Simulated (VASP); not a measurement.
# KI (P6_3/mmc) in VASP: a series of runs

KI is run at these levels: r2SCAN; tasks: single point.

Program: VASP 6.6.1. These are calculated values, not measurements. Logs are shortened: lines on timing, memory, paths and dates and some standing lists are left out, and cuts for length are marked.

## (1) The cell of the first run

The structure is hexagonal, space group P6_3/mmc (No. 194). The conventional cell has a = 6.099 Å, b = 6.099 Å, c = 7.109 Å, α = 90.00°, β = 90.00°, γ = 120.00°. Within 4.6 Å of K (site symmetry -6m2) lie 5 I at 3.52 to 3.55 Å. Within 4.6 Å of I (site symmetry -6m2) lie 5 K at 3.52 to 3.55 Å.

## (2) Single point, r2SCAN (57.26 Å³/atom)

POSCAR

```
KI
1.0
    6.0992511709      0.0000000000      0.0000000000
   -3.0496255855      5.2821064581      0.0000000000
    0.0000000000      0.0000000000      7.1088232628
K I
2 2
Direct
    0.3333333333      0.6666666667     -0.0625000000
    0.6666666667      0.3333333333      0.4375000000
    0.3333333333      0.6666666667      0.4375000000
    0.6666666667      0.3333333333      0.9375000000
```

INCAR.step1

```
PREC = Accurate
ENCUT = 520
ISMEAR = 0
SIGMA = 0.01
LREAL = False
LASPH = True
NELM = 100
NBANDS = 24
GGA = PE
ALGO = Normal
EDIFF = 1E-4
LWAVE = True
LCHARG = False
```

INCAR.step2

```
PREC = Accurate
ENCUT = 520
EDIFF = 1E-7
ISMEAR = 0
SIGMA = 0.01
LREAL = False
LASPH = True
NELM = 100
ALGO = Normal
ISIF = 2
LWAVE = False
LCHARG = False
METAGGA = R2SCAN
LMIXTAU = True
NBANDS = 24
ISTART = 1
```

KPOINTS

```
Automatic mesh
0
Gamma
  6 6 4
```

Potentials or basis: VASP PAW PBE potentials, release 64 (K_sv, I).

Started as:

```
cat potpaw_PBE.64/K_sv/POTCAR potpaw_PBE.64/I/POTCAR > POTCAR
cp INCAR.step1 INCAR
mpirun -np 1 vasp_std > vasp.out
cp INCAR.step2 INCAR
mpirun -np 1 vasp_std > vasp.out
```

OUTCAR:

```text
PREC = Accurate
   ENCUT = 520
   EDIFF = 1E-7
   ISMEAR = 0
   LREAL = False
   LASPH = True
   NELM = 100
   ISIF = 2
   METAGGA = R2SCAN
   ISTART = 1

 ion  position               nearest neighbor table
   1  0.333  0.667  0.938-   4 3.52   4 3.52   4 3.52   3 3.55   3 3.55
   2  0.667  0.333  0.438-   3 3.52   3 3.52   3 3.52   4 3.55   4 3.55
   3  0.333  0.667  0.438-   2 3.52   2 3.52   2 3.52   1 3.55   1 3.55
   4  0.667  0.333  0.938-   1 3.52   1 3.52   1 3.52   2 3.55   2 3.55

  LATTYP: Found a hexagonal cell.
 ALAT       =     6.0992511709
 C/A-ratio  =     1.1655239412

  Lattice vectors:

 A1 = (   6.0992511709,   0.0000000000,   0.0000000000)
 A2 = (  -3.0496255855,   5.2821064581,   0.0000000000)
 A3 = (   0.0000000000,   0.0000000000,   7.1088232628)

Analysis of symmetry for initial positions (statically):
=====================================================================
 Subroutine PRICEL returns:
 Original cell was already a primitive cell.

 Routine SETGRP: Setting up the symmetry group for a
 hexagonal supercell.

 Subroutine GETGRP returns: Found 24 space group operations
 (whereof  6 operations were pure point group operations)
 out of a pool of 24 trial point group operations.

The static configuration has the point symmetry C_3v.
 The point group associated with its full space group is D_6h.

Analysis of symmetry for dynamics (positions and initial velocities):
=====================================================================
 Subroutine PRICEL returns:
 Original cell was already a primitive cell.

 Routine SETGRP: Setting up the symmetry group for a
 hexagonal supercell.

 Subroutine GETGRP returns: Found 24 space group operations
 (whereof  6 operations were pure point group operations)
 out of a pool of 24 trial point group operations.

The dynamic configuration has the point symmetry C_3v.
 The point group associated with its full space group is D_6h.

 Subroutine INISYM returns: Found 24 space group operations
 (whereof  6 operations are pure point group operations),
 and found     1 'primitive' translations

----------------------------------------------------------------------------------------

                                     Primitive cell

  volume of cell :     229.0242

  direct lattice vectors                    reciprocal lattice vectors
     6.099251171  0.000000000  0.000000000     0.163954553  0.094659205  0.000000000
    -3.049625585  5.282106458  0.000000000     0.000000000  0.189318411  0.000000000
     0.000000000  0.000000000  7.108823263     0.000000000  0.000000000  0.140670258

  length of vectors
     6.099251171  6.099251171  7.108823263     0.189318411  0.189318411  0.140670258

  position of ions in fractional coordinates (direct lattice)
     0.333333333  0.666666667  0.937500000
     0.666666667  0.333333333  0.437500000
     0.333333333  0.666666667  0.437500000
     0.666666667  0.333333333  0.937500000

  ion indices of the primitive-cell ions
   primitive index   ion index
                 1           1
                 2           2
                 3           3
                 4           4

----------------------------------------------------------------------------------------

 KPOINTS: Automatic mesh

Automatic generation of k-mesh.
 Grid dimensions read from file:
 generate k-points for:    6    6    4

 Generating k-lattice:

  Cartesian coordinates                     Fractional coordinates (reciprocal lattice)
     0.027325759  0.015776534  0.000000000     0.166666667 -0.000000000  0.000000000
     0.000000000  0.031553068  0.000000000     0.000000000  0.166666667  0.000000000
     0.000000000  0.000000000  0.035167564     0.000000000  0.000000000  0.250000000

  Length of vectors
     0.031553068  0.031553068  0.035167564

  Shift w.r.t. Gamma in fractional coordinates (k-lattice)
     0.000000000  0.000000000  0.000000000

 Subroutine IBZKPT returns following result:
 ===========================================

 Found     21 irreducible k-points:

 Following reciprocal coordinates:
            Coordinates               Weight
  0.000000  0.000000  0.000000      1.000000
  0.166667  0.000000  0.000000      6.000000
  0.333333  0.000000  0.000000      6.000000
  0.500000  0.000000  0.000000      3.000000
  0.166667  0.166667  0.000000      6.000000
  0.333333  0.166667  0.000000     12.000000
[... 13 lines left out ...]
  0.333333  0.166667  0.500000     12.000000
  0.333333  0.333333  0.500000      2.000000
   k-points           NKPTS =     21   k-points in BZ     NKDIM =     21   number of bands    NBANDS=     24
   number of dos      NEDOS =    301   number of ions     NIONS =      4
   total plane-waves  NPLWV = 124416
   dimension x,y,z NGX =    48 NGY =   48 NGZ =   54
   dimension x,y,z NGXF=    96 NGYF=   96 NGZF=  108
   ions per type =               2   2
   NGX,Y,Z   is equivalent  to a cutoff of  13.08, 13.08, 12.63 a.u.
   NGXF,Y,Z  is equivalent  to a cutoff of  26.17, 26.17, 25.26 a.u.
 SYSTEM =  unknown system
   PREC   = accura    normal or accurate (medium, high low for compatibility)
   ISTART =      1    job   : 0-new  1-cont  2-samecut
   ICHARG =      0    charge: 1-file 2-atom 10-const
   ISPIN  =      1    spin polarized calculation?
   LNONCOLLINEAR =      F non collinear calculations
   LSORBIT =      F    spin-orbit coupling
   LASPH  =      T    aspherical Exc in radial PAW
   ENCUT  =  520.0 eV  38.22 Ry    6.18 a.u.  11.34 11.34 13.22*2*pi/ulx,y,z
   NELM   =    100;   NELMIN=  2; NELMDL=  0     # of ELM steps
   EDIFF  = 0.1E-06   stopping-criterion for ELM
   LREAL  =      F    real-space projection
   EDIFFG = 0.1E-05   stopping-criterion for IOM
   NSW    =      0    number of steps for IOM
   IBRION =     -1    ionic relax: 0-MD 1-quasi-New 2-CG
   NFREE  =      0    steps in history (QN), initial steepest desc. (CG)
   ISIF   =      2    stress and relaxation
   ISYM   =      2    0-nonsym 1-usesym 2-fastsym
   POTIM  = 0.5000    time-step for ionic-motion
   TEBEG  =    0.0;   TEEND  =   0.0 temperature during run
   PSTRESS=    0.0 pullay stress
   NELECT =      32.0000    total number of electrons
   NUPDOWN=      -1.0000    fix difference up-down
   EMIN   =  10.00;   EMAX   =-10.00  energy-range for DOS
   EFERMI =   0.00;   METHOD = LEGACY
   ISMEAR =     0;   SIGMA  =   0.01  broadening in eV -4-tet -1-fermi 0-gaus
   EFERMI_NEDOS =   21; number of points for ismear=-14 and -15
   IALGO  =     38    algorithm
   IMIX   =      4    mixing-type and parameters
     AMIX     =   0.40;   BMIX     =  1.00
     AMIX_MAG =   1.60;   BMIX_MAG =  1.00
  volume/ion in A,a.u.               =      57.26       386.38
  Fermi-wavevector in a.u.,A,eV,Ry     =   0.849502  1.605326  9.818692  0.721654
  Thomas-Fermi vector in A             =   1.965333
   LORBIT       =      0    0 simple, 1 ext, 2 COOP (PROOUT), +10 PAW based schemes
   METAGGA = R2SCAN    functional components
   LHFCALC =     F    Hartree Fock is set to
   AEXX    =    0.0000 exact exchange contribution
   IVDW    =     0    specifies the selected vdW correction
   LEPSILON=     F    determine dielectric tensor
   LRPA    =     F    only Hartree local field effects (RPA)
 non-spin polarized calculation
 Gauss-broadening in eV      SIGMA  =   0.01
  energy-cutoff  :      520.00
  volume of cell :      229.02
 maximum number of plane-waves:      6207
 NGX is ok and might be reduce to    48

 number of electron      32.0000002 magnetization

 Free energy of the ion-electron system (eV)
  ---------------------------------------------------
  ext. energy  EPLUGINS =         0.00000000
  ---------------------------------------------------
  free energy    TOTEN  =       -67.69878106 eV

  energy without entropy =      -67.69878106  energy(sigma->0) =      -67.69878106

 E-fermi :  -1.8384     XC(G=0):  -6.2880

 val. band max:       -1.9187389608   @ k =   0.0000   0.0000   0.0000
 cond. band min:       2.3985738515   @ k =   0.0000   0.0000   0.0000
 fundamental gap:      4.3173128123
 Fermi energy:        -1.8384118663

 k-point     1 :       0.0000    0.0000    0.0000
  band No.  band energies     occupation
      1     -31.7768      2.00000
      2     -31.7750      2.00000
      3     -14.5084      2.00000
      4     -14.5084      2.00000
      5     -14.5069      2.00000
      6     -14.4957      2.00000
[... 16 lines left out ...]
     23       5.7895      0.00000
     24       6.5922      0.00000

 k-point     2 :       0.1667    0.0000    0.0000
  band No.  band energies     occupation
      1     -31.7767      2.00000
      2     -31.7750      2.00000
      3     -14.5168      2.00000
      4     -14.5094      2.00000
      5     -14.5056      2.00000
      6     -14.5049      2.00000
[... 16 lines left out ...]
     23       6.0687      0.00000
     24       6.0704      0.00000

 k-point     3 :       0.3333    0.0000    0.0000
  band No.  band energies     occupation
      1     -31.7764      2.00000
      2     -31.7753      2.00000
      3     -14.5334      2.00000
      4     -14.5248      2.00000
      5     -14.5113      2.00000
      6     -14.4999      2.00000
[... 16 lines left out ...]
     23       5.9334      0.00000
     24       6.2983      0.00000
[... 433 lines left out ...]
 k-point    20 :       0.3333    0.1667    0.5000
  band No.  band energies     occupation
      1     -31.7758      2.00000
      2     -31.7758      2.00000
      3     -14.5695      2.00000
      4     -14.5695      2.00000
      5     -14.5047      2.00000
      6     -14.5047      2.00000
[... 16 lines left out ...]
     23       6.2104      0.00000
     24       6.2104      0.00000

 k-point    21 :       0.3333    0.3333    0.5000
  band No.  band energies     occupation
      1     -31.7758      2.00000
      2     -31.7758      2.00000
      3     -14.5740      2.00000
      4     -14.5740      2.00000
      5     -14.5058      2.00000
      6     -14.5058      2.00000
[... 16 lines left out ...]
     23       6.3273      0.00000
     24       6.3273      0.00000

------------------------ aborting loop because EDIFF is reached ----------------------------------------

  FORCE on cell =-STRESS in cart. coord.  units (eV):
  Direction    XX          YY          ZZ          XY          YZ          ZX
  --------------------------------------------------------------------------------------
  -------------------------------------------------------------------------------------
  Total       -0.3368379     -0.3368379     -0.4108276      0.0000000      0.0000000      0.0000000
  in kB       -2.3564065     -2.3564065     -2.8740136      0.0000000      0.0000000      0.0000000
  external PRESSURE =      -2.5289422 kB  Pullay stress =       0.0000000 kB

 VOLUME and BASIS-vectors are now :
 -----------------------------------------------------------------------------
  energy-cutoff  :      520.00
  volume of cell :      229.02
      direct lattice vectors                 reciprocal lattice vectors
     6.099251171  0.000000000  0.000000000     0.163954553  0.094659205  0.000000000
    -3.049625585  5.282106458  0.000000000     0.000000000  0.189318411  0.000000000
     0.000000000  0.000000000  7.108823263     0.000000000  0.000000000  0.140670258

 POSITION                                       TOTAL-FORCE (eV/Angst)
 -----------------------------------------------------------------------------------
     -0.00000      3.52140      6.66452        -0.000000     -0.000000      0.000000
      3.04963      1.76070      3.11011         0.000000      0.000000     -0.000000
     -0.00000      3.52140      3.11011        -0.000000      0.000000     -0.000000
      3.04963      1.76070      6.66452         0.000000     -0.000000      0.000000
 -----------------------------------------------------------------------------------
    total drift:                               -0.000000      0.000000      0.000017

  FREE ENERGIE OF THE ION-ELECTRON SYSTEM (eV)
  ---------------------------------------------------
  free  energy   TOTEN  =       -67.6987810551 eV

  energy  without entropy=      -67.6987810551  energy(sigma->0) =      -67.69878106
```

It took 9.2 min on 1 thread of Oxide Virtual Turin-like, shared host; peak memory 0.4 GiB.

What came out:

```yaml
Free_energy: -67.6988 eV
Pressure: -0.3 GPa
Band_gap_on_the_k_mesh: 4.32 eV
```

Caveat: the structure was generated, so it needn't be the stable form of KI; the PAW data sets were made with another functional, which shifts forces and pressure a little; spin-orbit coupling is left out, which moves the levels of the heavy elements.

## (3) Single point, r2SCAN (58.92 Å³/atom)

This run uses another cell than the first one, of 58.92 Å³/atom.

POSCAR

```
KI
1.0
    6.1579014147      0.0000000000      0.0000000000
   -3.0789507074      5.3328990591      0.0000000000
    0.0000000000      0.0000000000      7.1771815261
K I
2 2
Direct
    0.3333333333      0.6666666667     -0.0625000000
    0.6666666667      0.3333333333      0.4375000000
    0.3333333333      0.6666666667      0.4375000000
    0.6666666667      0.3333333333      0.9375000000
```

INCAR.step1

```
SYSTEM = KI
ALGO = Normal ; EDIFF = 1E-4
ENCUT = 520 ; GGA = PE
ISMEAR = 0 ; LASPH = .True.
LCHARG = .False. ; LREAL = .False.
LWAVE = .True. ; NBANDS = 24
NELM = 60 ; PREC = Accurate
SIGMA = 0.01
```

INCAR.step2

```
SYSTEM = KI
ALGO = Normal ; EDIFF = 1E-6
ENCUT = 520 ; ISIF = 2
ISMEAR = 0 ; ISTART = 1
LASPH = .True. ; LCHARG = .True.
LELF = .True. ; LMIXTAU = .True.
LREAL = .False. ; LVHAR = .True.
LWAVE = .False. ; METAGGA = R2SCAN
NBANDS = 24 ; NELM = 60
PREC = Accurate ; SIGMA = 0.01
```

KPOINTS

```
k-points
0
Gamma
  6 6 4
  0 0 0
```

Potentials or basis: VASP PAW PBE potentials, release 64 (K_sv, I).

Started as:

```
cat potpaw_PBE.64/K_sv/POTCAR potpaw_PBE.64/I/POTCAR > POTCAR
cp INCAR.step1 INCAR
mpirun -np 1 vasp_std > vasp.out
cp INCAR.step2 INCAR
mpirun -np 1 vasp_std > vasp.out
```

It took 9.6 min on 1 thread of Oxide Virtual Turin-like, shared host; peak memory 0.4 GiB.

It converged, with:

- Free energy: -67.6844 eV
- Pressure: -0.5 GPa
- Band gap on the k mesh: 4.29 eV

Stress tensor (GPa, compression positive):
```
-0.44  0.00  0.00
 0.00 -0.44  0.00
 0.00  0.00 -0.53
```

Levels at points of the mesh, in eV from the valence-band top:
```csv
k point,band 13,band 14,band 15,band 16,band 17,band 18,band 19,band 20
"(0.00, 0.00, 0.00)",-0.49,-0.25,-0.25,0.00,4.29,6.38,6.95,6.95
"(0.50, 0.00, 0.00)",-0.52,-0.44,-0.28,-0.14,5.78,6.14,6.33,6.43
"(0.00, 0.00, 0.50)",-0.38,-0.38,-0.38,-0.38,5.41,5.41,7.48,7.48
"(0.50, 0.00, 0.50)",-0.37,-0.37,-0.23,-0.23,5.90,5.90,7.60,7.60
```

Caveat: the structure was generated, so it needn't be the stable form of KI; the PAW data sets were made with another functional, which shifts forces and pressure a little; spin-orbit coupling is left out, which moves the levels of the heavy elements. A k mesh can miss the band edges.
